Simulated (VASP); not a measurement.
# MgS (Fm-3m) in VASP: elastic constants with r2SCAN

Aim: the elastic constants of MgS with r2SCAN.

Program: VASP 6.6.1. These are calculated values, not measurements. Logs are shortened: lines on timing, memory, paths and dates and some standing lists are left out, and cuts for length are marked.

**1. The cell of the first run**

Symmetry: Fm-3m, No. 225, cubic system. Conventional cell: a = 5.203 Å, b = 5.203 Å, c = 5.203 Å, α = 90.00°, β = 90.00°, γ = 90.00°. Mg (site symmetry m-3m) has 6 S at 2.60 Å within 3.4 Å. Within 3.4 Å of S (site symmetry m-3m) lie 6 Mg at 2.60 Å.

**2. Elastic constants, r2SCAN**

INCAR reads:

```
SYSTEM = MgS
  ALGO = Normal
  EDIFF = 1E-8
  ENCUT = 600
  IBRION = 6
  ISIF = 3
  ISMEAR = 0
  LASPH = .TRUE.
  LCHARG = .FALSE.
  LMIXTAU = .TRUE.
  LREAL = .FALSE.
  LWAVE = .FALSE.
  METAGGA = R2SCAN
  NELM = 100
  NFREE = 2
  NSW = 1
  POTIM = 0.015
  PREC = Accurate
  SIGMA = 0.01
```

KPOINTS reads:

```
k-points
0
G
  8 8 8
  0 0 0
```

POSCAR reads:

```
MgS
1.0
    2.6016500000      2.6016500000      0.0000000000
   -2.6016500000      2.6016500000      0.0000000000
    0.0000000000      2.6016500000      2.6016500000
Mg S
1 1
Direct
    0.0000000000      0.0000000000      0.0000000000
    0.5000000000      0.5000000000      0.0000000000
```

Potentials or basis: VASP PAW PBE potentials, release 64 (Mg, S).

Command:

```bash
> cat potpaw_PBE.64/Mg/POTCAR potpaw_PBE.64/S/POTCAR > POTCAR
> mpirun -np 1 vasp_std > vasp.out
```

OUTCAR:

```text
SYSTEM = MgS
   EDIFF = 1E-8
   ENCUT = 600
   IBRION = 6
   ISIF = 3
   ISMEAR = 0
   LASPH = .TRUE.
   LREAL = .FALSE.
   METAGGA = R2SCAN
   NELM = 100
   NFREE = 2
   NSW = 1
   POTIM = 0.015
   PREC = Accurate

 ion  position               nearest neighbor table
   1  0.000  0.000  0.000-   2 2.60   2 2.60   2 2.60   2 2.60   2 2.60   2 2.60
   2  0.500  0.500  0.000-   1 2.60   1 2.60   1 2.60   1 2.60   1 2.60   1 2.60

  LATTYP: Found a face centered cubic cell.
 ALAT       =     5.2033000000

  Lattice vectors:

 A1 = (   0.0000000000,   2.6016500000,   2.6016500000)
 A2 = (   2.6016500000,   0.0000000000,   2.6016500000)
 A3 = (   2.6016500000,   2.6016500000,   0.0000000000)

Analysis of symmetry for initial positions (statically):
=====================================================================
 Subroutine PRICEL returns:
 Original cell was already a primitive cell.

 Routine SETGRP: Setting up the symmetry group for a
 face centered cubic supercell.

 Subroutine GETGRP returns: Found 48 space group operations
 (whereof 48 operations were pure point group operations)
 out of a pool of 48 trial point group operations.

The static configuration has the point symmetry O_h .

Analysis of symmetry for dynamics (positions and initial velocities):
=====================================================================
 Subroutine PRICEL returns:
 Original cell was already a primitive cell.

 Routine SETGRP: Setting up the symmetry group for a
 face centered cubic supercell.

 Subroutine GETGRP returns: Found 48 space group operations
 (whereof 48 operations were pure point group operations)
 out of a pool of 48 trial point group operations.

The dynamic configuration has the point symmetry O_h .

 Subroutine INISYM returns: Found 48 space group operations
 (whereof 48 operations are pure point group operations),
 and found     1 'primitive' translations

----------------------------------------------------------------------------------------

                                     Primitive cell

  volume of cell :      35.2190

  direct lattice vectors                    reciprocal lattice vectors
     2.601650000  2.601650000  0.000000000     0.192185728  0.192185728 -0.192185728
    -2.601650000  2.601650000  0.000000000    -0.192185728  0.192185728 -0.192185728
     0.000000000  2.601650000  2.601650000     0.000000000  0.000000000  0.384371457

  length of vectors
     3.679288715  3.679288715  3.679288715     0.332875446  0.332875446  0.384371457

  position of ions in fractional coordinates (direct lattice)
     0.000000000  0.000000000  0.000000000
     0.500000000  0.500000000  0.000000000

  ion indices of the primitive-cell ions
   primitive index   ion index
                 1           1
                 2           2

----------------------------------------------------------------------------------------

 KPOINTS: k-points

Automatic generation of k-mesh.
 Grid dimensions read from file:
 generate k-points for:    8    8    8

 Generating k-lattice:

  Cartesian coordinates                     Fractional coordinates (reciprocal lattice)
[... 107 lines left out ...]
  ---------------------------------------------------
  free energy    TOTEN  =       -15.51097884 eV

  energy without entropy =      -15.51097884  energy(sigma->0) =      -15.51097884

------------------------ aborting loop because EDIFF is reached ----------------------------------------

  FORCE on cell =-STRESS in cart. coord.  units (eV):
  Direction    XX          YY          ZZ          XY          YZ          ZX
  --------------------------------------------------------------------------------------
  -------------------------------------------------------------------------------------
  Total       -0.0991914     -0.0991914     -0.0991914      0.0000000      0.0000000      0.0000000
  in kB       -4.5124026     -4.5124026     -4.5124026      0.0000000      0.0000000      0.0000000
  external PRESSURE =      -4.5124026 kB  Pullay stress =       0.0000000 kB
[... 89 lines left out ...]
  FREE ENERGIE OF THE ION-ELECTRON SYSTEM (eV)
  ---------------------------------------------------
  free  energy   TOTEN  =       -15.5085710357 eV

  energy  without entropy=      -15.5085710357  energy(sigma->0) =      -15.50857104

[... ionic steps 4 to 14 ...]

--------------------------------------- Ionic step       15  -------------------------------------------

 number of electron       7.9999999 magnetization

------------------------ aborting loop because EDIFF is reached ----------------------------------------
[... 67 lines left out ...]
--------------------------------------- Ionic step       17  -------------------------------------------

 number of electron       7.9999999 magnetization

 Free energy of the ion-electron system (eV)
  ---------------------------------------------------
  ext. energy  EPLUGINS =         0.00000000
  ---------------------------------------------------
  free energy    TOTEN  =       -15.51066414 eV

  energy without entropy =      -15.51066414  energy(sigma->0) =      -15.51066414

 E-fermi :   3.5704     XC(G=0): -10.0902

 val. band max:        3.4923448018   @ k =   0.0000   0.0000   0.0000
 cond. band min:       6.9256721086   @ k =   0.0000  -1.0000  -0.5000
 fundamental gap:      3.4333273068
 Fermi energy:         3.5703576947

 k-point     1 :       0.0000    0.0000    0.0000
  band No.  band energies     occupation
      1      -9.6906      2.00000
      2       3.4920      2.00000
      3       3.4923      2.00000
      4       3.4923      2.00000
      5       8.1070      0.00000
      6      12.0230      0.00000
      7      12.0230      0.00000
      8      12.0234      0.00000
[... 243 lines left out ...]
 k-point    24 :       0.5000    0.2500    0.1250
  band No.  band energies     occupation
      1      -8.1561      2.00000
      2      -0.8524      2.00000
      3       1.3278      2.00000
      4       2.3182      2.00000
      5       9.7120      0.00000
      6      10.2675      0.00000
      7      12.5909      0.00000
      8      13.7191      0.00000

 [... further k-points ...]

------------------------ aborting loop because EDIFF is reached ----------------------------------------

  FORCE on cell =-STRESS in cart. coord.  units (eV):
  Direction    XX          YY          ZZ          XY          YZ          ZX
  --------------------------------------------------------------------------------------
  -------------------------------------------------------------------------------------
  Total       -0.0933758     -0.0995479     -0.0995479     -0.0000000     -0.0000000     -0.0000000
  in kB       -4.2478404     -4.5286228     -4.5286228     -0.0000000     -0.0000000     -0.0000000
  external PRESSURE =      -4.4350286 kB  Pullay stress =       0.0000000 kB
[... 17 lines left out ...]
  FREE ENERGIE OF THE ION-ELECTRON SYSTEM (eV)
  ---------------------------------------------------
  free  energy   TOTEN  =       -15.5106641364 eV

  energy  without entropy=      -15.5106641364  energy(sigma->0) =      -15.51066414

 INTERNAL STRAIN TENSORS FROM STRAINED CELLS
 ============================================

 INTERNAL STRAIN TENSOR FOR ION    1 for displacements in x,y,z  (eV/Angst):
          X           Y           Z          XY          YZ          ZX
  --------------------------------------------------------------------------------
  x    -0.00000     0.00000     0.00000     0.00000     0.00000    -0.00000
  y    -0.00000    -0.00000    -0.00000    -0.00000     0.00000     0.00000
  z     0.00000     0.00000     0.00000     0.00000     0.00000     0.00000

 INTERNAL STRAIN TENSORS FROM DISPLACED ATOMS
 ============================================

 INTERNAL STRAIN TENSOR FOR ION    1 for displacements in x,y,z  (eV/Angst):
          X           Y           Z          XY          YZ          ZX
  --------------------------------------------------------------------------------
  x     0.00000     0.00000     0.00000     0.00000     0.00000     0.00000
  y     0.00000     0.00000     0.00000     0.00000     0.00000     0.00000
  z     0.00000     0.00000     0.00000     0.00000     0.00000     0.00000

 INTERNAL STRAIN TENSOR FOR ION    2 for displacements in x,y,z  (eV/Angst):
          X           Y           Z          XY          YZ          ZX
  --------------------------------------------------------------------------------
  x     0.00000     0.00000     0.00000     0.00000     0.00000     0.00000
  y     0.00000     0.00000     0.00000     0.00000     0.00000     0.00000
  z     0.00000     0.00000     0.00000     0.00000     0.00000     0.00000

 Eigenvectors and eigenvalues of the dynamical matrix
 ----------------------------------------------------

   1 f  =    7.046067 THz    44.271742 2PiTHz  235.031484 cm-1    29.140177 meV
             X         Y         Z           dx          dy          dz
      0.000000  0.000000  0.000000    -0.740106   -0.150564   -0.000000
      0.000000  2.601650  0.000000     0.642263    0.130659   -0.000000
[... 21 lines left out ...]
   6 f/i=    0.011300 THz     0.071003 2PiTHz    0.376942 cm-1     0.046735 meV
             X         Y         Z           dx          dy          dz
      0.000000  0.000000  0.000000     0.210650   -0.579122   -0.223200
      0.000000  2.601650  0.000000     0.242741   -0.667346   -0.257203

--------------------------------------------------------------------------------------------------------

 ELASTIC MODULI CONTR FROM IONIC RELAXATION (kBar)
 Direction    XX          YY          ZZ          XY          YZ          ZX
 --------------------------------------------------------------------------------
 XX           0.0000      0.0000      0.0000      0.0000      0.0000      0.0000
 YY           0.0000      0.0000      0.0000      0.0000      0.0000      0.0000
 ZZ           0.0000      0.0000      0.0000      0.0000      0.0000      0.0000
 XY           0.0000      0.0000      0.0000      0.0000      0.0000      0.0000
 YZ           0.0000      0.0000      0.0000      0.0000      0.0000      0.0000
 ZX           0.0000      0.0000      0.0000      0.0000      0.0000      0.0000
 --------------------------------------------------------------------------------

 TOTAL ELASTIC MODULI (kBar)
 Direction    XX          YY          ZZ          XY          YZ          ZX
 --------------------------------------------------------------------------------
 XX        1502.3302    444.5648    444.5648      0.0000      0.0000      0.0000
 YY         444.5648   1502.3302    444.5648     -0.0000      0.0000      0.0000
 ZZ         444.5648    444.5648   1502.3302      0.0000     -0.0000      0.0000
 XY           0.0000     -0.0000      0.0000    605.5925      0.0000      0.0000
 YZ           0.0000      0.0000     -0.0000      0.0000    605.5925      0.0000
 ZX           0.0000      0.0000      0.0000      0.0000      0.0000    605.5925
 --------------------------------------------------------------------------------
```

Wall time 65 min (1 thread of Intel Xeon 8259CL, shared host); peak memory 0.27 GiB.

What came out:

- Elastic constants C11, C12, C44: 150, 44, 61 GPa
- Voigt bulk modulus: 79 GPa
- Highest phonon frequency at Γ, LO-TO splitting left out: 235 cm⁻¹

Phonon frequencies in cm⁻¹ (negative: imaginary):
```tsv
q point	frequencies
(0.000, 0.000, 0.000)	0 0 0 235 235 235
```

Elastic tensor in Voigt notation (GPa, in the Cartesian axes of the cell as first typed):
```
150  44  44   0   0   0
 44 150  44   0   0   0
 44  44 150   0   0   0
  0   0   0  61   0   0
  0   0   0   0  61   0
  0   0   0   0   0  61
```

Clamped-ion elastic tensor (GPa):
```
150  44  44   0   0   0
 44 150  44   0   0   0
 44  44 150   0   0   0
  0   0   0  61   0   0
  0   0   0   0  61   0
  0   0   0   0   0  61
```

Note on the elastic constants: the cell is under a tension of 0.45 GPa (a pressure of −0.45 GPa), the mean of the first three numbers on OUTCAR's first "in kB" line. By convention, VASP's IBRION = 6 tables give the curvature of the energy in logarithmic strain, while the moduli and stability follow from the slopes of stress against strain. In a stressed cell the two differ by the pressure in the nine constants of the upper-left block (C11, C12, …, C33). So 0.45 GPa was taken from those nine, and the others, such as C44, are unchanged. The table in the OUTCAR excerpt is as VASP printed it.

Caveat: the PAW data sets were made with another functional, which shifts forces and pressure a little.
